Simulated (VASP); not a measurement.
Input of a VASP 6.6.1 run:

Contents of INCAR:

```
SYSTEM = F
  PREC = Accurate
  ENCUT = 600
  EDIFF = 1E-6
  ISMEAR = -1
  SIGMA = 0.05
  LREAL = .False.
  LASPH = .True.
  NELM = 80
  ALGO = Normal
  ISIF = 4
  LWAVE = .False.
  LCHARG = .False.
  GGA = PE
  IBRION = 2
  NSW = 50
  EDIFFG = -0.005
```

File KPOINTS:

```
regular mesh
0
Gamma
  18 18 10
  0 0 0
```

POSCAR

```
F
1.0
    2.3765622230      0.0000000000      0.0000000000
   -1.1882811115      2.0581632588      0.0000000000
    0.0000000000      0.0000000000      2.3861596545
F
2
Direct
    0.3333333333      0.6666666667      0.2500000000
    0.6666666667      0.3333333333      0.7500000000
```

Potentials or basis: VASP PAW PBE potentials, release 64 (F).

The run is started by

```bash
$ cat potpaw_PBE.64/F/POTCAR > POTCAR
$ mpirun -np 1 vasp_std > vasp.out
```

Estimate the band gap on the k mesh.

zero (bands 7 and 8 overlap by 2.46 eV).

Final structure:
```yaml
crystal:
  lattice:
    - [2.18621, 0.00000, 0.00000]
    - [-1.09311, 1.89332, 0.00000]
    - [0.00000, 0.00000, 2.81977]
  atoms:
    - { symbol: F, position: [0.33333, 0.66667, 0.25000] }
    - { symbol: F, position: [0.66667, 0.33333, 0.75000] }
```

Caveat: a cell axis changed by over 15 % at a fixed basis, so the end point is rough.

Timing: the PBE cell relaxation behind this (2 atoms in its input) took 51 s of wall time on one MPI rank of Intel Xeon Platinum 8488C (Sapphire Rapids). The host was shared, so the time is rough.
